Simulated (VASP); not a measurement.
# ZnS (P6_3mc) in VASP: single point with r2SCAN

Aim: the single point of ZnS with r2SCAN.

Program: VASP 6.6.1. These are calculated values, not measurements. Logs are shortened: lines on timing, memory, paths and dates and some standing lists are left out, and cuts for length are marked.

## (1) The cell of the first run

The structure is hexagonal, space group P6_3mc (No. 186). Conventional cell: a = 3.807 Å, b = 3.807 Å, c = 6.247 Å, α = 90.00°, β = 90.00°, γ = 120.00°. Zn (site symmetry 3m) has 4 S at 2.33 to 2.34 Å within 3.1 Å. Within 3.1 Å of S (site symmetry 3m) lie 4 Zn at 2.33 to 2.34 Å.

## (2) Single point, r2SCAN

Input file POSCAR:

```
ZnS
1.0
    3.8069588179      0.0000000000      0.0000000000
   -1.9034794090      3.2969230475      0.0000000000
    0.0000000000      0.0000000000      6.2466339644
Zn S
2 2
Direct
    0.3333333333      0.6666666667      0.0003552169
    0.6666666667      0.3333333333      0.5003552169
    0.3333333333      0.6666666667      0.3746447831
    0.6666666667      0.3333333333      0.8746447831
```

Input file INCAR.step1:

```
SYSTEM = ZnS
ALGO = Normal
EDIFF = 1E-5
ENCUT = 550
GGA = PE
GGA_COMPAT = .False.
ISMEAR = 0
LASPH = .True.
LCHARG = .False.
LREAL = .False.
LWAVE = .True.
NBANDS = 26
NELM = 120
PREC = Accurate
SIGMA = 0.02
```

Input file INCAR.step2:

```
SYSTEM = ZnS
ALGO = Normal
EDIFF = 1E-6
ENCUT = 550
GGA_COMPAT = .False.
ISIF = 2
ISMEAR = 0
ISTART = 1
LASPH = .True.
LCHARG = .False.
LMIXTAU = .True.
LREAL = .False.
LWAVE = .False.
METAGGA = R2SCAN
NBANDS = 26
NELM = 120
PREC = Accurate
SIGMA = 0.02
```

Input file KPOINTS:

```
k-points
0
Gamma
  9 9 4
  0 0 0
```

Potentials or basis: VASP PAW PBE potentials, release 64 (Zn, S).

Started as:

```bash
$ cat potpaw_PBE.64/Zn/POTCAR potpaw_PBE.64/S/POTCAR > POTCAR
$ cp INCAR.step1 INCAR
$ mpirun -np 1 vasp_std > vasp.out
$ cp INCAR.step2 INCAR
$ mpirun -np 1 vasp_std > vasp.out
```

OUTCAR:

```text
SYSTEM = ZnS
   EDIFF = 1E-6
   ENCUT = 550
   ISIF = 2
   ISMEAR = 0
   ISTART = 1
   LASPH = .True.
   LREAL = .False.
   METAGGA = R2SCAN
   NELM = 120
   PREC = Accurate

 ion  position               nearest neighbor table
   1  0.333  0.667  0.000-   4 2.33   4 2.33   4 2.33   3 2.34
   2  0.667  0.333  0.500-   3 2.33   3 2.33   3 2.33   4 2.34
   3  0.333  0.667  0.375-   2 2.33   2 2.33   2 2.33   1 2.34
   4  0.667  0.333  0.875-   1 2.33   1 2.33   1 2.33   2 2.34

  LATTYP: Found a hexagonal cell.
 ALAT       =     3.8069588179
 C/A-ratio  =     1.6408462143

  Lattice vectors:

 A1 = (   3.8069588179,   0.0000000000,   0.0000000000)
 A2 = (  -1.9034794090,   3.2969230475,   0.0000000000)
 A3 = (   0.0000000000,   0.0000000000,   6.2466339644)

Analysis of symmetry for initial positions (statically):
=====================================================================
 Subroutine PRICEL returns:
 Original cell was already a primitive cell.

 Routine SETGRP: Setting up the symmetry group for a
 hexagonal supercell.

 Subroutine GETGRP returns: Found 12 space group operations
 (whereof  6 operations were pure point group operations)
 out of a pool of 24 trial point group operations.

The static configuration has the point symmetry C_3v.
 The point group associated with its full space group is C_6v.

Analysis of symmetry for dynamics (positions and initial velocities):
=====================================================================
 Subroutine PRICEL returns:
 Original cell was already a primitive cell.

 Routine SETGRP: Setting up the symmetry group for a
 hexagonal supercell.

 Subroutine GETGRP returns: Found 12 space group operations
 (whereof  6 operations were pure point group operations)
 out of a pool of 24 trial point group operations.

The dynamic configuration has the point symmetry C_3v.
 The point group associated with its full space group is C_6v.

 Subroutine INISYM returns: Found 12 space group operations
 (whereof  6 operations are pure point group operations),
 and found     1 'primitive' translations

----------------------------------------------------------------------------------------

                                     Primitive cell

  volume of cell :      78.4031

  direct lattice vectors                    reciprocal lattice vectors
     3.806958818  0.000000000  0.000000000     0.262676863  0.151656558  0.000000000
    -1.903479409  3.296923047  0.000000000     0.000000000  0.303313115  0.000000000
     0.000000000  0.000000000  6.246633964     0.000000000  0.000000000  0.160086217

  length of vectors
     3.806958818  3.806958818  6.246633964     0.303313115  0.303313115  0.160086217

  position of ions in fractional coordinates (direct lattice)
     0.333333333  0.666666667  0.000355217
     0.666666667  0.333333333  0.500355217
     0.333333333  0.666666667  0.374644783
     0.666666667  0.333333333  0.874644783

  ion indices of the primitive-cell ions
   primitive index   ion index
                 1           1
                 2           2
                 3           3
                 4           4

----------------------------------------------------------------------------------------

 KPOINTS: k-points

Automatic generation of k-mesh.
 Grid dimensions read from file:
 generate k-points for:    9    9    4

 Generating k-lattice:

  Cartesian coordinates                     Fractional coordinates (reciprocal lattice)
     0.029186318  0.016850729  0.000000000     0.111111111  0.000000000  0.000000000
     0.000000000  0.033701457  0.000000000     0.000000000  0.111111111  0.000000000
     0.000000000  0.000000000  0.040021554     0.000000000  0.000000000  0.250000000

  Length of vectors
     0.033701457  0.033701457  0.040021554

  Shift w.r.t. Gamma in fractional coordinates (k-lattice)
     0.000000000  0.000000000  0.000000000

 Subroutine IBZKPT returns following result:
 ===========================================

 Found     36 irreducible k-points:

 Following reciprocal coordinates:
            Coordinates               Weight
  0.000000  0.000000  0.000000      1.000000
  0.111111  0.000000  0.000000      6.000000
  0.222222  0.000000  0.000000      6.000000
  0.333333  0.000000  0.000000      6.000000
  0.444444  0.000000  0.000000      6.000000
  0.111111  0.111111  0.000000      6.000000
[... 16 lines left out ...]
  0.333333  0.222222  0.250000     24.000000
  0.333333  0.333333  0.250000      4.000000
 [... further k-points ...]
   k-points           NKPTS =     36   k-points in BZ     NKDIM =     36   number of bands    NBANDS=     26
   number of dos      NEDOS =    301   number of ions     NIONS =      4
   total plane-waves  NPLWV =  43200
   dimension x,y,z NGX =    30 NGY =   30 NGZ =   48
   dimension x,y,z NGXF=    60 NGYF=   60 NGZF=   96
   ions per type =               2   2
   NGX,Y,Z   is equivalent  to a cutoff of  13.10, 13.10, 12.77 a.u.
   NGXF,Y,Z  is equivalent  to a cutoff of  26.20, 26.20, 25.55 a.u.
 SYSTEM =  ZnS
   PREC   = accura    normal or accurate (medium, high low for compatibility)
   ISTART =      1    job   : 0-new  1-cont  2-samecut
   ICHARG =      0    charge: 1-file 2-atom 10-const
   ISPIN  =      1    spin polarized calculation?
   LNONCOLLINEAR =      F non collinear calculations
   LSORBIT =      F    spin-orbit coupling
   LASPH  =      T    aspherical Exc in radial PAW
   ENCUT  =  550.0 eV  40.42 Ry    6.36 a.u.   7.28  7.28 11.94*2*pi/ulx,y,z
   NELM   =    120;   NELMIN=  2; NELMDL=  0     # of ELM steps
   EDIFF  = 0.1E-05   stopping-criterion for ELM
   LREAL  =      F    real-space projection
   EDIFFG = 0.1E-04   stopping-criterion for IOM
   NSW    =      0    number of steps for IOM
   IBRION =     -1    ionic relax: 0-MD 1-quasi-New 2-CG
   NFREE  =      0    steps in history (QN), initial steepest desc. (CG)
   ISIF   =      2    stress and relaxation
   ISYM   =      2    0-nonsym 1-usesym 2-fastsym
   POTIM  = 0.5000    time-step for ionic-motion
   TEBEG  =    0.0;   TEEND  =   0.0 temperature during run
   PSTRESS=    0.0 pullay stress
   NELECT =      36.0000    total number of electrons
   NUPDOWN=      -1.0000    fix difference up-down
   EMIN   =  10.00;   EMAX   =-10.00  energy-range for DOS
   EFERMI =   0.00;   METHOD = LEGACY
   ISMEAR =     0;   SIGMA  =   0.02  broadening in eV -4-tet -1-fermi 0-gaus
   EFERMI_NEDOS =   21; number of points for ismear=-14 and -15
   IALGO  =     38    algorithm
   IMIX   =      4    mixing-type and parameters
     AMIX     =   0.40;   BMIX     =  1.00
     AMIX_MAG =   1.60;   BMIX_MAG =  1.00
  volume/ion in A,a.u.               =      19.60       132.27
  Fermi-wavevector in a.u.,A,eV,Ry     =   1.262984  2.386694 21.703055  1.595130
  Thomas-Fermi vector in A             =   2.396365
   LORBIT       =      0    0 simple, 1 ext, 2 COOP (PROOUT), +10 PAW based schemes
   METAGGA = R2SCAN    functional components
   LHFCALC =     F    Hartree Fock is set to
   AEXX    =    0.0000 exact exchange contribution
   IVDW    =     0    specifies the selected vdW correction
   LEPSILON=     F    determine dielectric tensor
   LRPA    =     F    only Hartree local field effects (RPA)
 non-spin polarized calculation
 Gauss-broadening in eV      SIGMA  =   0.02
  energy-cutoff  :      550.00
  volume of cell :       78.40
 maximum number of plane-waves:      2328
 NGX is ok and might be reduce to    30

 number of electron      36.0000001 magnetization

 Free energy of the ion-electron system (eV)
  ---------------------------------------------------
  ext. energy  EPLUGINS =         0.00000000
  ---------------------------------------------------
  free energy    TOTEN  =       -37.72284230 eV

  energy without entropy =      -37.72284230  energy(sigma->0) =      -37.72284230

 E-fermi :   2.0147     XC(G=0): -10.3097

 val. band max:        1.9113519588   @ k =   0.0000   0.0000   0.0000
 cond. band min:       4.6955385459   @ k =   0.0000   0.0000   0.0000
 fundamental gap:      2.7841865871
 Fermi energy:         2.0147187170

 k-point     1 :       0.0000    0.0000    0.0000
  band No.  band energies     occupation
      1     -11.8366      2.00000
      2     -10.8774      2.00000
      3      -4.6210      2.00000
      4      -4.6063      2.00000
      5      -4.6063      2.00000
      6      -4.5154      2.00000
[... 18 lines left out ...]
     25      10.1489      0.00000
     26      11.7724      0.00000

 k-point     2 :       0.1111    0.0000    0.0000
  band No.  band energies     occupation
      1     -11.7508      2.00000
      2     -10.8294      2.00000
      3      -4.6156      2.00000
      4      -4.5985      2.00000
      5      -4.5888      2.00000
      6      -4.5053      2.00000
[... 18 lines left out ...]
     25      10.5430      0.00000
     26      11.1475      0.00000

 k-point     3 :       0.2222    0.0000    0.0000
  band No.  band energies     occupation
      1     -11.5148      2.00000
      2     -10.7109      2.00000
      3      -4.6165      2.00000
      4      -4.5616      2.00000
      5      -4.5483      2.00000
      6      -4.4598      2.00000
[... 18 lines left out ...]
     25      10.7230      0.00000
     26      11.3907      0.00000

 k-point     4 :       0.3333    0.0000    0.0000
  band No.  band energies     occupation
      1     -11.1979      2.00000
      2     -10.5933      2.00000
      3      -4.6000      2.00000
      4      -4.5121      2.00000
      5      -4.5114      2.00000
      6      -4.3568      2.00000
[... 18 lines left out ...]
     25      11.1223      0.00000
     26      12.3267      0.00000

 k-point     5 :       0.4444    0.0000    0.0000
  band No.  band energies     occupation
      1     -10.9326      2.00000
      2     -10.5537      2.00000
      3      -4.5861      2.00000
      4      -4.4936      2.00000
      5      -4.4056      2.00000
      6      -4.2941      2.00000
[... 18 lines left out ...]
     25      11.5042      0.00000
     26      13.9293      0.00000

 k-point     6 :       0.1111    0.1111    0.0000
  band No.  band energies     occupation
      1     -11.5896      2.00000
      2     -10.7460      2.00000
      3      -4.6094      2.00000
      4      -4.5694      2.00000
      5      -4.5672      2.00000
      6      -4.4832      2.00000
[... 427 lines left out ...]
 k-point    21 :       0.4444    0.1111    0.2500
  band No.  band energies     occupation
      1     -10.8026      2.00000
      2     -10.5932      2.00000
      3      -4.5770      2.00000
      4      -4.4691      2.00000
      5      -4.4374      2.00000
      6      -4.3134      2.00000
[... 18 lines left out ...]
     25      11.8990      0.00000
     26      13.0288      0.00000

 k-point    22 :       0.2222    0.2222    0.2500
  band No.  band energies     occupation
      1     -10.9669      2.00000
      2     -10.6256      2.00000
      3      -4.5401      2.00000
      4      -4.5226      2.00000
      5      -4.4205      2.00000
      6      -4.3904      2.00000
[... 18 lines left out ...]
     25      10.7758      0.00000
     26      11.9865      0.00000

 k-point    23 :       0.3333    0.2222    0.2500
  band No.  band energies     occupation
      1     -10.7589      2.00000
      2     -10.5868      2.00000
      3      -4.5429      2.00000
      4      -4.4673      2.00000
      5      -4.3962      2.00000
      6      -4.3109      2.00000
[... 18 lines left out ...]
     25      11.7227      0.00000
     26      12.3715      0.00000

 k-point    24 :       0.3333    0.3333    0.2500
  band No.  band energies     occupation
      1     -10.6302      2.00000
      2     -10.6302      2.00000
      3      -4.5378      2.00000
      4      -4.4183      2.00000
      5      -4.4183      2.00000
      6      -4.3026      2.00000
[... 18 lines left out ...]
     25      12.4502      0.00000
     26      12.8182      0.00000

 [... further k-points ...]

------------------------ aborting loop because EDIFF is reached ----------------------------------------

  FORCE on cell =-STRESS in cart. coord.  units (eV):
  Direction    XX          YY          ZZ          XY          YZ          ZX
  --------------------------------------------------------------------------------------
  -------------------------------------------------------------------------------------
  Total        0.0152470      0.0152470      0.0059765     -0.0000000      0.0000000      0.0000000
  in kB        0.3115743      0.3115743      0.1221307     -0.0000000      0.0000000      0.0000000
  external PRESSURE =       0.2484264 kB  Pullay stress =       0.0000000 kB

 VOLUME and BASIS-vectors are now :
 -----------------------------------------------------------------------------
  energy-cutoff  :      550.00
  volume of cell :       78.40
      direct lattice vectors                 reciprocal lattice vectors
     3.806958818  0.000000000  0.000000000     0.262676863  0.151656558  0.000000000
    -1.903479409  3.296923047  0.000000000     0.000000000  0.303313115  0.000000000
     0.000000000  0.000000000  6.246633964     0.000000000  0.000000000  0.160086217

 POSITION                                       TOTAL-FORCE (eV/Angst)
 -----------------------------------------------------------------------------------
     -0.00000      2.19795      0.00222         0.000000     -0.000000     -0.007061
      1.90348      1.09897      3.12554        -0.000000      0.000000     -0.007061
     -0.00000      2.19795      2.34027         0.000000      0.000000      0.007061
      1.90348      1.09897      5.46359        -0.000000     -0.000000      0.007061
 -----------------------------------------------------------------------------------
    total drift:                                0.000000      0.000000     -0.036596

  FREE ENERGIE OF THE ION-ELECTRON SYSTEM (eV)
  ---------------------------------------------------
  free  energy   TOTEN  =       -37.7228422962 eV

  energy  without entropy=      -37.7228422962  energy(sigma->0) =      -37.72284230
```

Run time: 4 min. Hardware: 1 thread of Intel Xeon 8481C, shared host; peak memory 0.24 GiB.

What came out:

```yaml
Free_energy: -37.7228 eV
Pressure: 0.0 GPa
Largest_force: 0.007 eV/Å
Band_gap_on_the_k_mesh: 2.78 eV
```

Forces in eV/Å, atoms in the order of the input:
```
Zn   0.000  0.000 -0.007
Zn   0.000  0.000 -0.007
S    0.000  0.000  0.007
S    0.000  0.000  0.007
```

Caveat: the PAW data sets were made with another functional, which shifts forces and pressure a little.
